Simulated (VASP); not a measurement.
The system is CaO.

```xyz
2
Lattice="0.0000 2.5728 2.6067 2.5728 0.0000 2.6067 2.5728 2.5728 0.0000" Properties=species:S:1:pos:R:3 pbc="T T T"
Ca    0.0000    0.0000    0.0000
O     1.2864    1.2864    1.3034
```

This cell differs from its parent crystal: biaxial xy strain -1.3%.

Base run:

* Program: VASP 6.6.1
* Functional: HSE06
* Potentials or basis: VASP PAW PBE potentials, release 64 (Ca_sv, O)
* Cutoff: 520 eV
* k mesh: 6 × 6 × 6
* Occupations: gaussian, width 0.01 eV
* Spin: no spin polarisation

Its results: band gap on the k mesh 4.80 eV (least direct gap 5.48 eV); pressure 2.9 GPa.

Q: The run is repeated on the same cell with these changes: functional from HSE06 to r2SCAN; k mesh from 6 × 6 × 6 to 8 × 8 × 8. What comes out?

A: Band gap on the k mesh 3.81 eV (least direct gap 4.50 eV); pressure 3.3 GPa.

Several settings changed at once.

Caveats: the structure was generated, so it needn't be the stable form of CaO; the PAW data sets were made with another functional, which shifts forces and pressure a little; the cell stands under pressure (at least some runs).

A k mesh can miss the band edges.

Wall times with 2 atoms in the input: r2SCAN single point, 86 s on one MPI rank of Intel Xeon Platinum 8488C (Sapphire Rapids); HSE06 single point, 2.1 h on one MPI rank of AMD EPYC 7R43 (Zen 3). Launch command: `mpirun -np 1 vasp_std > vasp.out`. Each time covers all that its run computed. The hosts were shared with other jobs.
